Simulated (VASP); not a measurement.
Write the native input for VASP 6.6.1 that does the following.

```
Task                   : relaxation of cell and atoms
Functional             : PBE
Potentials or basis    : VASP PAW PBE potentials, release 64 (B, Ru_pv)
Cutoff                 : 500 eV
k mesh                 : 6 × 6 × 6
Occupations            : gaussian, width 0.1 eV
Spin                   : no spin polarisation
Dipole correction      : no
Further INCAR settings : ALGO = Normal; EDIFF = 1e-07; IBRION = 2; EDIFFG = -0.04; NSW = 90; ISIF = 3
```

The structure of B3Ru lies in POSCAR:

```
B3Ru
1.0
    0.0000000000      2.5688362600      2.5688362600
    2.5688362600      0.0000000000      2.5688362600
    2.5688362600      2.5688362600      0.0000000000
B Ru
3 1
Direct
    0.2500000000      0.2500000000      0.2500000000
    0.7500000000      0.7500000000      0.7500000000
    0.5000000000      0.5000000000      0.5000000000
    0.0000000000      0.0000000000      0.0000000000
```

The cell was generated, and may not be a known phase.

One way to write it, as run:

INCAR

```
SYSTEM = B3Ru
PREC = Accurate
ENCUT = 500
EDIFF = 1E-7
ISMEAR = 0
SIGMA = 0.1
LREAL = .False.
LASPH = .True.
NELM = 120
ALGO = Normal
ISIF = 3
LWAVE = .False.
LCHARG = .False.
GGA = PE
IBRION = 2
NSW = 90
EDIFFG = -0.04
GGA_COMPAT = .False.
NELMIN = 4
```

KPOINTS

```
regular mesh
0
Gamma
  6 6 6
  0 0 0
```

Potentials or basis: VASP PAW PBE potentials, release 64 (B, Ru_pv).

Command:

```console
$ cat potpaw_PBE.64/B/POTCAR potpaw_PBE.64/Ru_pv/POTCAR > POTCAR
$ mpirun -np 1 vasp_std > vasp.out
```

Results of the run:

```json
{
 "Relaxed volume": "8.33 Å³/atom",
 "Relaxed cell": "a = 3.612 Å, b = 3.612 Å, c = 3.612 Å, α = 60.00°, β = 60.00°, γ = 60.00°",
 "Space group after relaxing (to 0.1 Å)": "Fm-3m (No. 225)",
 "Energy gained by relaxing": "2.0 meV/atom",
 "Ionic steps": "3",
 "Pressure after relaxing": "0.0 GPa",
 "Band gap on the k mesh": "zero (an odd number of electrons rules out a gap without spin polarisation)"
}
```

Caveat: an odd number of electrons without spin polarisation forces a metal; a magnetic or distorted state may lie lower.

It took 26 s on 1 thread of Intel Xeon 8259CL, with other jobs on the host, peak memory 0.16 GiB.
